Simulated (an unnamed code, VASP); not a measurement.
Two plane-wave programs on Sb

```
Sb
1.0
     2.14560    1.23876    3.65874
    -2.14560    1.23876    3.65874
     0.00000   -2.47753    3.65874
Sb
2
Direct
  0.23594 0.23594 0.23594
  0.76406 0.76406 0.76406
```

Alike in both runs: task single point; functional LDA; k mesh 2 × 2 × 2; occupations fermi-dirac, width 0.1 eV; no spin polarisation.

```csv
,VASP,unnamed code
version,VASP 6.6.1,unnamed code
potentials or method,"VASP PAW LDA potentials, release 64 (Sb), cutoff 520 eV","plane waves (420 eV) with PAW, scalar-relativistic"
valence electrons in the cell,10,30
```

```csv
,VASP,unnamed code,unnamed code less VASP
pressure (GPa),6.5,6.3,-0.21
"traceless stress, the component that is largest in VASP (GPa)",0.18,0.13,-0.042
```

LDA's correlation is that of Perdew and Zunger in VASP and of Perdew and Wang (1992) in the unnamed code. VASP's potentials hold 10 valence electrons a cell and the unnamed code's 30, so a difference there can come from the potentials and not from the codes.

The k mesh is coarse, so the values compare programs but aren't converged. Neither program's run includes spin-orbit coupling.

How long it took:

- unnamed code: 0.7 s of wall time on 2 threads of an Intel Xeon Platinum 8259CL (Skylake/Cascade Lake), started by `dft run input.yaml --threads 2 --pin off --max-ram 5120MiB --backend cpu --events-out ev --progress --plain --runs-dir out`.

Each time is that of a single run on a host shared with other jobs, which can slow it. A time includes anything else that the run computed. The unnamed code was a development build. These times show the scale of the cost.
